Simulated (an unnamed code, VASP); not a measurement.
One calculation of Cd, two programs

File INCAR:

```
PREC = Accurate
ENCUT = 520
EDIFF = 1E-6
ISMEAR = -1
SIGMA = 0.1
LREAL = False
LASPH = True
NELM = 60
ALGO = Normal
ISIF = 2
LWAVE = False
LCHARG = False
NBANDS = 12
```

Contents of KPOINTS:

```
regular mesh
0
Gamma
  14 14 14
```

The input POSCAR:

```
Cd
1.0
   -1.7191058011      1.7191058011      1.7191058011
    1.7191058011     -1.7191058011      1.7191058011
    1.7191058011      1.7191058011     -1.7191058011
Cd
1
Direct
    0.0000000000      0.0000000000      0.0000000000
```

Input for the unnamed code:

```yaml
crystal:
  lattice:
    - [-1.7191058011, 1.7191058011, 1.7191058011]
    - [1.7191058011, -1.7191058011, 1.7191058011]
    - [1.7191058011, 1.7191058011, -1.7191058011]
  atoms:
    - { symbol: Cd, position: [0.0, 0.0, 0.0] }
hamiltonian:
  xc: lda
  pseudopotentials:
    kind: paw
    paw:
      Cd: "pseudopotentials/Cd.paw"
basis:
  ecutwfc: 420
  fft_grid_basis: typed
kpoints:
  mp_grid: { grid: [14, 14, 14], shift: [0, 0, 0] }
magnetization:
  spin_polarized: false
scf:
  occupations: { method: fermi_dirac, width: 0.1 }
  lower_state_search: "off"
output:
  stress: true
```

Alike in both runs: task single point; functional LDA; k mesh 14 × 14 × 14; occupations fermi-dirac, width 0.1 eV; no spin polarisation.

```csv
,VASP,unnamed code
version,VASP 6.6.1,unnamed code
potentials or method,"VASP PAW LDA potentials, release 64 (Cd), cutoff 520 eV","plane waves (420 eV) with PAW, scalar-relativistic"
valence electrons in the cell,12,20
```

VASP gave:

| Quantity | Value |
| --- | --- |
| pressure (GPa) | 0.4 |

Q: Which values does the unnamed code return?

A: Pressure (GPa): -0.1.

LDA's correlation is that of Perdew and Zunger in VASP and of Perdew and Wang (1992) in the unnamed code. VASP's potentials hold 12 valence electrons a cell and the unnamed code's 20, so a difference there can come from the potentials and not from the codes.

Time and hardware:

- unnamed code: 1 s of wall time on 2 threads of an AMD EPYC 7R13 (Zen 3).

Each time is that of a single run on a host shared with other jobs, which can slow it. A time includes anything else that the run computed. The unnamed code was a development build.
